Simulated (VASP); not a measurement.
# TiS2 (P-3m1) in VASP: single point with r2SCAN

Aim: the single point of TiS2 with r2SCAN.

All numbers are computed with VASP 6.6.1; they aren't measurements. Logs are shortened: lines on timing, memory, paths and dates and some standing lists are left out, and cuts for length are marked.

## (1) The cell of the first run

It takes space group P-3m1 (No. 164, trigonal). The conventional cell has a = 3.397 Å, b = 3.397 Å, c = 5.691 Å, α = 90.00°, β = 90.00°, γ = 120.00°. Ti (site symmetry -3m) has 6 S at 2.42 Å within 3.2 Å. S (site symmetry 3m) has 3 Ti at 2.42 Å within 3.2 Å.

## (2) Single point, r2SCAN

POSCAR reads:

```
TiS2
1.0
    3.3970007400      0.0000000000      0.0000000000
   -3.3970007400      5.8837778700      0.0000000000
    0.0000000000      0.0000000000      5.6910000000
Ti S
2 4
Direct
    0.0000000000      0.0000000000      0.0000000000
    0.0000000000      0.5000000000      0.0000000000
    0.3333333300      0.3333333300      0.2500000000
    0.3333333300      0.8333333300      0.2500000000
    0.6666666700      0.1666666700      0.7500000000
    0.6666666700      0.6666666700      0.7500000000
```

INCAR.step1 reads:

```
PREC = Accurate
ENCUT = 550
ISMEAR = 0
SIGMA = 0.05
LREAL = F
LASPH = T
NELM = 120
ISYM = 0
NBANDS = 33
GGA = PE
ALGO = Normal
EDIFF = 1E-5
LWAVE = T
LCHARG = F
GGA_COMPAT = F
```

INCAR.step2 reads:

```
PREC = Accurate
ENCUT = 550
EDIFF = 1E-6
ISMEAR = 0
SIGMA = 0.05
LREAL = F
LASPH = T
NELM = 120
ALGO = Normal
ISIF = 2
LWAVE = F
LCHARG = T
METAGGA = R2SCAN
LMIXTAU = T
LELF = T
LVHAR = T
ISYM = 0
NBANDS = 33
ISTART = 1
GGA_COMPAT = F
```

KPOINTS reads:

```
Automatic mesh
0
Gamma
  7 4 4
```

Potentials or basis: VASP PAW PBE potentials, release 64 (Ti_sv, S).

Started as:

```sh
> cat potpaw_PBE.64/Ti_sv/POTCAR potpaw_PBE.64/S/POTCAR > POTCAR
> cp INCAR.step1 INCAR
> mpirun -np 1 vasp_std > vasp.out
> cp INCAR.step2 INCAR
> mpirun -np 1 vasp_std > vasp.out
```

OUTCAR:

```text
PREC = Accurate
   ENCUT = 550
   EDIFF = 1E-6
   ISMEAR = 0
   LREAL = F
   LASPH = T
   NELM = 120
   ISIF = 2
   METAGGA = R2SCAN
   ISYM = 0
   ISTART = 1

 ion  position               nearest neighbor table
   1  0.000  0.000  0.000-   3 2.42   6 2.42   5 2.42   4 2.42   4 2.42   5 2.42
   2  0.000  0.500  0.000-   4 2.42   5 2.42   6 2.42   3 2.42   6 2.42   3 2.42
   3  0.333  0.333  0.250-   1 2.42   2 2.42   2 2.42
   4  0.333  0.833  0.250-   2 2.42   1 2.42   1 2.42
   5  0.667  0.167  0.750-   2 2.42   1 2.42   1 2.42
   6  0.667  0.667  0.750-   1 2.42   2 2.42   2 2.42

IMPORTANT INFORMATION: All symmetrisations will be switched off!
NOSYMM: (Re-)initialisation of all symmetry stuff for point group C_1.

----------------------------------------------------------------------------------------

                                     Primitive cell

  volume of cell :     113.7471

  direct lattice vectors                    reciprocal lattice vectors
     3.397000740  0.000000000  0.000000000     0.294377328  0.169958830  0.000000000
    -3.397000740  5.883777870  0.000000000     0.000000000  0.169958830  0.000000000
     0.000000000  0.000000000  5.691000000     0.000000000  0.000000000  0.175716043

  length of vectors
     3.397000740  6.794001476  5.691000000     0.339917659  0.169958830  0.175716043

  position of ions in fractional coordinates (direct lattice)
     0.000000000  0.000000000  0.000000000
     0.000000000  0.500000000  0.000000000
     0.333333330  0.333333330  0.250000000
     0.333333330  0.833333330  0.250000000
     0.666666670  0.166666670  0.750000000
     0.666666670  0.666666670  0.750000000

  ion indices of the primitive-cell ions
   primitive index   ion index
                 1           1
                 2           2
                 3           3
                 4           4
                 5           5
                 6           6

----------------------------------------------------------------------------------------

 KPOINTS: Automatic mesh

Automatic generation of k-mesh.
 Grid dimensions read from file:
 generate k-points for:    7    4    4

 Generating k-lattice:

  Cartesian coordinates                     Fractional coordinates (reciprocal lattice)
     0.042053904  0.024279833  0.000000000     0.142857143 -0.000000000  0.000000000
     0.000000000  0.042489707  0.000000000     0.000000000  0.250000000  0.000000000
     0.000000000  0.000000000  0.043929011     0.000000000  0.000000000  0.250000000

  Length of vectors
     0.048559666  0.042489707  0.043929011

  Shift w.r.t. Gamma in fractional coordinates (k-lattice)
     0.000000000  0.000000000  0.000000000

 -----------------------------------------------------------------------------
|                                                                             |
|           W    W    AA    RRRRR   N    N  II  N    N   GGGG   !!!           |
|           W    W   A  A   R    R  NN   N  II  NN   N  G    G  !!!           |
|           W    W  A    A  R    R  N N  N  II  N N  N  G       !!!           |
|           W WW W  AAAAAA  RRRRR   N  N N  II  N  N N  G  GGG   !            |
|           WW  WW  A    A  R   R   N   NN  II  N   NN  G    G                |
|           W    W  A    A  R    R  N    N  II  N    N   GGGG   !!!           |
|                                                                             |
|     Your reciprocal lattice and k-lattice belong to different lattice       |
|     classes:                                                                |
|                                                                             |
|        The reciprocal lattice is simple orthorhombic,                       |
|        whereas your k-lattice is simple monoclinic.                         |
|                                                                             |
|     Results are often still useful ...                                      |
|                                                                             |
 -----------------------------------------------------------------------------

 WARNING: IBZKPT: internal override: KBLOWUP is changed to .FALSE.
      ... skipping the blow-up phase ...

 Subroutine IBZKPT returns following result:
 ===========================================

 Found     58 irreducible k-points:

 Following reciprocal coordinates:
            Coordinates               Weight
  0.000000  0.000000  0.000000      1.000000
  0.142857  0.000000  0.000000      2.000000
  0.285714  0.000000  0.000000      2.000000
  0.428571 -0.000000  0.000000      2.000000
  0.000000  0.250000  0.000000      2.000000
  0.142857  0.250000  0.000000      2.000000
[... 16 lines left out ...]
  0.000000  0.250000  0.250000      2.000000
  0.142857  0.250000  0.250000      2.000000
 [... further k-points ...]
   k-points           NKPTS =     58   k-points in BZ     NKDIM =     58   number of bands    NBANDS=     33
   number of dos      NEDOS =    301   number of ions     NIONS =      6
   total plane-waves  NPLWV =  72576
   dimension x,y,z NGX =    28 NGY =   54 NGZ =   48
   dimension x,y,z NGXF=    56 NGYF=  108 NGZF=   96
   ions per type =               2   4
   NGX,Y,Z   is equivalent  to a cutoff of  13.70, 13.21, 14.02 a.u.
   NGXF,Y,Z  is equivalent  to a cutoff of  27.41, 26.43, 28.04 a.u.
 SYSTEM =  unknown system
   PREC   = accura    normal or accurate (medium, high low for compatibility)
   ISTART =      1    job   : 0-new  1-cont  2-samecut
   ICHARG =      0    charge: 1-file 2-atom 10-const
   ISPIN  =      1    spin polarized calculation?
   LNONCOLLINEAR =      F non collinear calculations
   LSORBIT =      F    spin-orbit coupling
   LASPH  =      T    aspherical Exc in radial PAW
   ENCUT  =  550.0 eV  40.42 Ry    6.36 a.u.   6.50 12.99 10.88*2*pi/ulx,y,z
   NELM   =    120;   NELMIN=  2; NELMDL=  0     # of ELM steps
   EDIFF  = 0.1E-05   stopping-criterion for ELM
   LREAL  =      F    real-space projection
   EDIFFG = 0.1E-04   stopping-criterion for IOM
   NSW    =      0    number of steps for IOM
   IBRION =     -1    ionic relax: 0-MD 1-quasi-New 2-CG
   NFREE  =      0    steps in history (QN), initial steepest desc. (CG)
   ISIF   =      2    stress and relaxation
   ISYM   =      0    0-nonsym 1-usesym 2-fastsym
   POTIM  = 0.5000    time-step for ionic-motion
   TEBEG  =    0.0;   TEEND  =   0.0 temperature during run
   PSTRESS=    0.0 pullay stress
   NELECT =      48.0000    total number of electrons
   NUPDOWN=      -1.0000    fix difference up-down
   EMIN   =  10.00;   EMAX   =-10.00  energy-range for DOS
   EFERMI =   0.00;   METHOD = LEGACY
   ISMEAR =     0;   SIGMA  =   0.05  broadening in eV -4-tet -1-fermi 0-gaus
   EFERMI_NEDOS =   21; number of points for ismear=-14 and -15
   IALGO  =     38    algorithm
   IMIX   =      4    mixing-type and parameters
     AMIX     =   0.40;   BMIX     =  1.00
     AMIX_MAG =   1.60;   BMIX_MAG =  1.00
  volume/ion in A,a.u.               =      18.96       127.93
  Fermi-wavevector in a.u.,A,eV,Ry     =   1.227934  2.320459 20.515168  1.507822
  Thomas-Fermi vector in A             =   2.362879
   LORBIT       =      0    0 simple, 1 ext, 2 COOP (PROOUT), +10 PAW based schemes
   METAGGA = R2SCAN    functional components
   LHFCALC =     F    Hartree Fock is set to
   AEXX    =    0.0000 exact exchange contribution
   IVDW    =     0    specifies the selected vdW correction
   LEPSILON=     F    determine dielectric tensor
   LRPA    =     F    only Hartree local field effects (RPA)
 non-spin polarized calculation
 Gauss-broadening in eV      SIGMA  =   0.05
  energy-cutoff  :      550.00
  volume of cell :      113.75
 maximum number of plane-waves:      3370
 NGX is ok and might be reduce to    28
   NGX = 13   NGY = 25   NGZ = 21

 number of electron      48.0000000 magnetization

 Free energy of the ion-electron system (eV)
  ---------------------------------------------------
  ext. energy  EPLUGINS =         0.00000000
  ---------------------------------------------------
  free energy    TOTEN  =       -66.91945492 eV

  energy without entropy =      -66.91897934  energy(sigma->0) =      -66.91921713

 E-fermi :   5.4884     XC(G=0): -10.7022

 val. band max:        5.4479606376   @ k =   0.0000   0.0000   0.0000
 cond. band min:       5.5128084117   @ k =   0.0000   0.0000   0.5000
 fundamental gap:      0.0648477741
 Fermi energy:         5.4883972286

 k-point     1 :       0.0000    0.0000    0.0000
  band No.  band energies     occupation
      1     -54.6729      2.00000
      2     -54.6600      2.00000
      3     -29.9412      2.00000
      4     -29.8508      2.00000
      5     -29.8324      2.00000
      6     -29.8221      2.00000
[... 25 lines left out ...]
     32       9.0385      0.00000
     33       9.2827      0.00000

 k-point     2 :       0.1429    0.0000    0.0000
  band No.  band energies     occupation
      1     -54.6705      2.00000
      2     -54.6600      2.00000
      3     -29.9272      2.00000
      4     -29.8466      2.00000
      5     -29.8455      2.00000
      6     -29.8279      2.00000
[... 25 lines left out ...]
     32       8.7512      0.00000
     33       8.9564      0.00000

 k-point     3 :       0.2857    0.0000    0.0000
  band No.  band energies     occupation
      1     -54.6650      2.00000
      2     -54.6600      2.00000
      3     -29.9156      2.00000
      4     -29.8862      2.00000
      5     -29.8583      2.00000
      6     -29.8334      2.00000
[... 25 lines left out ...]
     32       9.0746      0.00000
     33       9.1054      0.00000

 k-point     4 :       0.4286   -0.0000    0.0000
  band No.  band energies     occupation
      1     -54.6606      2.00000
      2     -54.6600      2.00000
      3     -29.9355      2.00000
      4     -29.9324      2.00000
      5     -29.8382      2.00000
      6     -29.8330      2.00000
[... 673 lines left out ...]
     32       8.7260      0.00000
     33       8.8418      0.00000

 k-point    23 :       0.0000    0.2500    0.2500
  band No.  band energies     occupation
      1     -54.6710      2.00000
      2     -54.6619      2.00000
      3     -29.9213      2.00000
      4     -29.8468      2.00000
      5     -29.8279      2.00000
      6     -29.8263      2.00000
[... 25 lines left out ...]
     32       8.8846      0.00000
     33       9.1685      0.00000

 k-point    24 :       0.1429    0.2500    0.2500
  band No.  band energies     occupation
      1     -54.6672      2.00000
      2     -54.6633      2.00000
      3     -29.8974      2.00000
      4     -29.8616      2.00000
      5     -29.8385      2.00000
      6     -29.8345      2.00000
[... 25 lines left out ...]
     32       8.6600      0.00000
     33       8.8358      0.00000

 [... further k-points ...]
[... 5 lines left out ...]
  --------------------------------------------------------------------------------------
  -------------------------------------------------------------------------------------
  Total        1.0554776      0.9287457      0.1441508     -0.0271046     -0.0052918      0.0042138
  in kB       14.8668548     13.0817817      2.0304258     -0.3817799     -0.0745367      0.0593534
  external PRESSURE =       9.9930207 kB  Pullay stress =       0.0000000 kB

 VOLUME and BASIS-vectors are now :
 -----------------------------------------------------------------------------
  energy-cutoff  :      550.00
  volume of cell :      113.75
      direct lattice vectors                 reciprocal lattice vectors
     3.397000740  0.000000000  0.000000000     0.294377328  0.169958830  0.000000000
    -3.397000740  5.883777870  0.000000000     0.000000000  0.169958830  0.000000000
     0.000000000  0.000000000  5.691000000     0.000000000  0.000000000  0.175716043

 POSITION                                       TOTAL-FORCE (eV/Angst)
 -----------------------------------------------------------------------------------
      0.00000      0.00000      0.00000        -0.000002      0.000001     -0.000001
     -1.69850      2.94189      0.00000        -0.000001      0.000000      0.000001
      0.00000      1.96126      1.42275         0.000705     -0.000629     -0.223589
     -1.69850      4.90315      1.42275         0.000708     -0.000643     -0.223587
      1.69850      0.98063      4.26825        -0.000707      0.000641      0.223588
      0.00000      3.92252      4.26825        -0.000703      0.000630      0.223589
 -----------------------------------------------------------------------------------
    total drift:                               -0.000007      0.000000      0.000000

  FREE ENERGIE OF THE ION-ELECTRON SYSTEM (eV)
  ---------------------------------------------------
  free  energy   TOTEN  =       -66.9194549162 eV

  energy  without entropy=      -66.9189793439  energy(sigma->0) =      -66.91921713
```

Wall time 13 min (1 thread of Intel Xeon 6975P-C, shared host); peak memory 0.39 GiB.

Results:

```
Free energy            : -66.9195 eV
Pressure               : 1.0 GPa
Largest force          : 0.224 eV/Å
Band gap on the k mesh : 0.06 eV
```

Forces in eV/Å, atoms in the order of the input:
```
Ti   0.000  0.000  0.000
Ti   0.000  0.000  0.000
S    0.001 -0.001 -0.224
S    0.001 -0.001 -0.224
S   -0.001  0.001  0.224
S   -0.001  0.001  0.224
```

Stress tensor (GPa, compression positive):
```
 1.49 -0.04  0.01
-0.04  1.31 -0.01
 0.01 -0.01  0.20
```

Levels at points of the mesh, in eV from the valence-band top:
```tsv
k point	band 20	band 21	band 22	band 23	band 24	band 25	band 26	band 27	band 28	band 29
(0.00, 0.00, 0.00)	-2.85	-1.74	-0.13	0.00	0.00	0.33	0.61	0.61	1.07	1.70
(0.00, 0.50, 0.00)	-2.86	-1.34	-1.34	-0.89	-0.89	0.58	0.58	1.61	1.61	1.80
(0.00, 0.00, 0.50)	-2.62	-1.41	-1.40	-0.18	-0.18	0.06	0.59	0.60	1.69	1.70
(0.00, 0.50, 0.50)	-2.80	-1.49	-1.49	-1.30	-1.30	0.57	0.57	1.69	1.69	2.13
```

Caveat: the PAW data sets were made with another functional, which shifts forces and pressure a little.
